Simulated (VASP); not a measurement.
The system is I.

```
I
1.0
     2.53835   -3.70662    0.00000
     2.53835    3.70662    0.00000
    -1.62087    0.00000    2.38110
I
1
Direct
  0.50000 0.50000 0.50000
```

| Item | Value |
| --- | --- |
| Program | VASP 6.6.1 |
| Task | relaxation of cell and atoms |
| Functional | revPBE |
| Potentials or basis | VASP PAW PBE potentials, release 64 (I) |
| Cutoff | 600 eV |
| k mesh | 7 × 7 × 11 |
| Occupations | fermi-dirac, width 0.05 eV |
| Spin | no spin polarisation |

At the start: pressure 2.0 GPa; volume 44.81 Å³/atom.

Problem. How do energy, volume and symmetry change on relaxing?

Solution. Over 20 steps the energy falls by 104.4 meV/atom and the volume is 95.00 Å³/atom (+112.0 %); space group Immm (No. 71, to 0.1 Å) before and after.

The path:
| step | energy change (eV) | largest force (eV/Å) | pressure (GPa) | volume (Å³) |
| --- | --- | --- | --- | --- |
| 1 | 0.0000 | 0.0000 | 2.01 | 44.81 |
| 2 | -0.0170 | 0.0000 | -0.01 | 48.54 |
| 3 | -0.0181 | 0.0000 | 0.34 | 47.70 |
| 4 | -0.0361 | 0.0000 | 0.29 | 49.90 |
| 5 | -0.0718 | 0.0000 | 0.42 | 56.74 |
| 6 | -0.0832 | 0.0000 | 1.05 | 71.41 |
| 7 | -0.0889 | 0.0000 | 0.86 | 73.49 |
| 8 | -0.1003 | 0.0000 | 0.36 | 79.96 |
| 9 | -0.1010 | 0.0000 | -0.30 | 93.90 |
| 10 | -0.1039 | 0.0000 | -0.05 | 87.54 |
| 11 | -0.1039 | 0.0000 | -0.03 | 87.01 |
| 12 | -0.1039 | 0.0000 | -0.02 | 87.28 |
| 13 | -0.1041 | 0.0000 | -0.01 | 88.10 |
| 14 | -0.1042 | 0.0000 | 0.02 | 89.73 |
| 15 | -0.1042 | 0.0000 | 0.08 | 93.05 |
| 16 | -0.1043 | 0.0000 | 0.05 | 91.24 |
| 17 | -0.1043 | 0.0000 | 0.04 | 91.84 |
| 18 | -0.1044 | 0.0000 | 0.01 | 93.67 |
| 19 | -0.1044 | 0.0000 | -0.03 | 97.38 |
| 20 | -0.1044 | 0.0000 | 0.00 | 95.00 |

Final structure:
```cif
data_structure
_symmetry_space_group_name_H-M 'P 1'
_symmetry_Int_Tables_number 1
_cell_length_a 6.4834
_cell_length_b 6.4834
_cell_length_c 2.9293
_cell_angle_alpha 103.343
_cell_angle_beta 103.343
_cell_angle_gamma 119.702
_cell_volume 95.00
loop_
_atom_site_label
_atom_site_type_symbol
_atom_site_fract_x
_atom_site_fract_y
_atom_site_fract_z
_atom_site_occupancy
I1 I 0.50000 0.50000 0.50000 1
```

Caveat: the volume moved by over 15 % at a fixed basis, so the end points are rough; the PAW data sets were made with another functional, which shifts forces and pressure a little; an odd number of electrons without spin polarisation forces a metal; a magnetic or distorted state may lie lower.

A run of the revPBE cell relaxation behind this took 9.2 min of wall time on one MPI rank of Intel Xeon Platinum 8559C (Emerald Rapids). Launch command: `mpirun -np 1 vasp_std > vasp.out`. The host was shared with other jobs.
